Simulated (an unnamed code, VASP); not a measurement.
Two plane-wave programs on H4CO

```
C O H
1.0
    14.00000    0.00000    0.00000
     0.00000   14.50000    0.00000
     0.00000    0.00000   15.00000
C O H
1 1 4
Direct
  0.46053 0.48429 0.48025
  0.54950 0.45629 0.45247
  0.45257 0.47667 0.55418
  0.40456 0.44240 0.44582
  0.44757 0.55760 0.46197
  0.59544 0.49622 0.48493
```

Alike in both runs: task relaxation of the atoms; functional PBE; k mesh 1 × 1 × 1; occupations gaussian, width 0.005 eV; no spin polarisation.

|  | VASP | unnamed code |
| --- | --- | --- |
| version | VASP 6.6.1 | unnamed code |
| potentials or method | VASP PAW PBE potentials, release 64 (C, O, H) | scalar-relativistic, plane waves, PAW |
| plane-wave cutoff (eV) | 520 | 420 |
| valence electrons in the cell | 14 | 14 |

|  | VASP | unnamed code | unnamed code less VASP |
| --- | --- | --- | --- |
| gap on the k mesh at the Fermi level, each at its own relaxed structure (eV) | 5.58 | 5.59 | +0.011 |

Run times:

- unnamed code: 13 s of wall time on 4 threads of an Intel Xeon 6975P-C (Granite Rapids), started by `dft run input.yaml --threads 4 --pin off --max-ram 11264MiB --backend cpu --events-out ev --progress --plain --runs-dir out`.

Each time is that of a single run on a shared host, so it is rough. The unnamed code's time covers its whole relaxation, of 6 steps. The unnamed code was a development build.
